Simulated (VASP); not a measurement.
**GaSb: single point with PBE**

The system is GaSb, a slab with vacuum.

```
Sb Ga
1.0
     4.32608    0.00000    0.00000
     0.00000    4.32608    0.00000
     0.00000    0.00000   29.98750
Sb Ga
3 3
Direct
  0.00000 0.50000 0.33347
  0.50000 0.00000 0.43548
  0.00000 0.50000 0.54184
  0.50000 0.50000 0.38448
  0.00000 0.00000 0.48852
  0.50000 0.50000 0.59484
```

```json
{
 "Program": "VASP 6.6.1",
 "Task": "single point",
 "Functional": "PBE",
 "Potentials or basis": "VASP PAW PBE potentials, release 64 (Sb, Ga_d)",
 "Cutoff": "400 eV",
 "k mesh": "6 × 6 × 1",
 "Occupations": "gaussian, width 0.05 eV",
 "Spin": "no spin polarisation",
 "Dipole correction": "yes",
 "Further INCAR settings": "ALGO = Normal; EDIFF = 1e-06; NBANDS = 36; NELMDL = -8"
}
```

```
Largest force          : 0.521 eV/Å
Band gap on the k mesh : zero (bands 27 and 28 overlap by 0.93 eV)
```

Forces on the atoms (eV/Å):
```
Sb   0.000  0.000 -0.175
Sb   0.000  0.000  0.521
Sb   0.000  0.000 -0.284
Ga   0.000  0.000 -0.251
Ga   0.000  0.000 -0.127
Ga   0.000  0.000  0.315
```

Levels at points of the mesh, in eV from the Fermi level:
```tsv
k point	band 24	band 25	band 26	band 27	band 28	band 29	band 30	band 31
(0.00, 0.00, 0.00)	-0.99	-0.85	0.04	0.46	1.20	1.49	1.68	2.11
(0.50, 0.00, 0.00)	-0.82	-0.79	-0.77	-0.53	1.47	1.52	1.82	3.05
(0.00, 0.50, 0.00)	-0.97	-0.78	-0.75	-0.36	0.26	0.53	2.28	2.31
(0.50, 0.50, 0.00)	-2.44	-2.33	-0.79	-0.73	-0.46	0.38	2.07	2.65
```

It took 6.6 min on 1 thread of Intel(R) Xeon(R) Processor (Emerald Rapids), on a shared host, peak memory 0.48 GiB.

Caveat: spin-orbit coupling is left out, which moves the levels of the heavy elements.
